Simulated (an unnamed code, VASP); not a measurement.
One calculation of Ge, two programs

File INCAR:

```
ALGO     = Normal         # electronic algorithm
EDIFF    = 1E-6           # SCF threshold, eV
ENCUT    = 520            # plane-wave cutoff, eV
ISIF     = 2              # what is computed and relaxed
ISMEAR   = 0              # smearing method
LASPH    = T              # aspherical terms in the spheres
LCHARG   = T              # write CHGCAR
LELF     = T              # ELF
LREAL    = F              # projectors in reciprocal space
LVHAR    = T            
LWAVE    = F              # write WAVECAR
NBANDS   = 21             # bands
NELM     = 100            # most SCF steps
PREC     = Accurate       # precision mode
SIGMA    = 0.01           # smearing width, eV
```

File KPOINTS:

```
k-points
0
Gamma
  12 12 12
```

File POSCAR:

```
Ge
1.0
    0.0000000000      2.7827512466      2.7827512466
    2.7827512466      0.0000000000      2.7827512466
    2.7827512466      2.7827512466      0.0000000000
Ge
2
Direct
    0.0000000000      0.0000000000      0.0000000000
    0.2500000000      0.2500000000      0.2500000000
```

Input for the unnamed code:

```yaml
crystal:
  lattice:
    - [0.0, 2.7827512466, 2.7827512466]
    - [2.7827512466, 0.0, 2.7827512466]
    - [2.7827512466, 2.7827512466, 0.0]
  atoms:
    - { symbol: Ge, position: [0.0, 0.0, 0.0] }
    - { symbol: Ge, position: [0.25, 0.25, 0.25] }
basis:
  ecutwfc: 420
kpoints:
  mp_grid: { grid: [12, 12, 12] }
  band_path:
    path:
      - [0.0, 0.0, 0.0]
      - [0.0, 0.0, 0.0]
      - [0.4060120269, 0.4060120269, 0.0]
      - [0.5, 0.5, 0.5]
      - [0.0053146634, 0.0053146634, 0.0]
      - [-0.0053146634, -0.0053146634, 0.0]
      - [0.0053146634, 0.0053146634, 0.0]
      - [-0.0053146634, -0.0053146634, 0.0]
    npoints: 1
hamiltonian:
  xc: lda
  pseudopotentials: { kind: paw }
scf:
  occupations: { method: gaussian, width: 0.01 }
  n_extra_bands: 5
output:
  forces: true
  stress: true
  eigenvalues: true
```

Alike in both runs: task single point; functional LDA; k mesh 12 × 12 × 12; occupations gaussian, width 0.01 eV; no spin polarisation.

|  | VASP | unnamed code |
| --- | --- | --- |
| version | VASP 6.6.1 | unnamed code |
| potentials or method | VASP PAW LDA potentials, release 64 (Ge_d) | scalar-relativistic, plane waves, PAW |
| plane-wave cutoff (eV) | 520 | 420 |
| valence electrons in the cell | 28 | 28 |

The unnamed code gave:

```
gap on the k mesh at the Fermi level (eV) : 0.20
least direct gap on the mesh (eV)         : 0.26
pressure (GPa)                            : 2.3
```

Q: Which values does VASP return?

A: gap on the k mesh at the Fermi level (eV): 0.22; least direct gap on the mesh (eV): 0.31; pressure (GPa): 2.6.

LDA's correlation is that of Perdew and Zunger in VASP and of Perdew and Wang (1992) in the unnamed code.

Run times:

|  | unnamed code | VASP |
| --- | --- | --- |
| wall time | 0.82 s | not given |
| run on | 4 threads | 1 core |
| processor | Intel Xeon 6975P-C (Granite Rapids) | Intel Xeon Platinum 8375C (Ice Lake) |
| launch command | `dft run input.yaml --threads 4 --pin off --max-ram 8192MiB --backend cpu --events-out ev --progress --plain --runs-dir out` | `mpirun -np 1 vasp_std > vasp.out` |

Each time is that of a single run on a host shared with other jobs, which can slow it. A time includes anything else that the run computed. The unnamed code was a development build. These times show the scale of the cost.
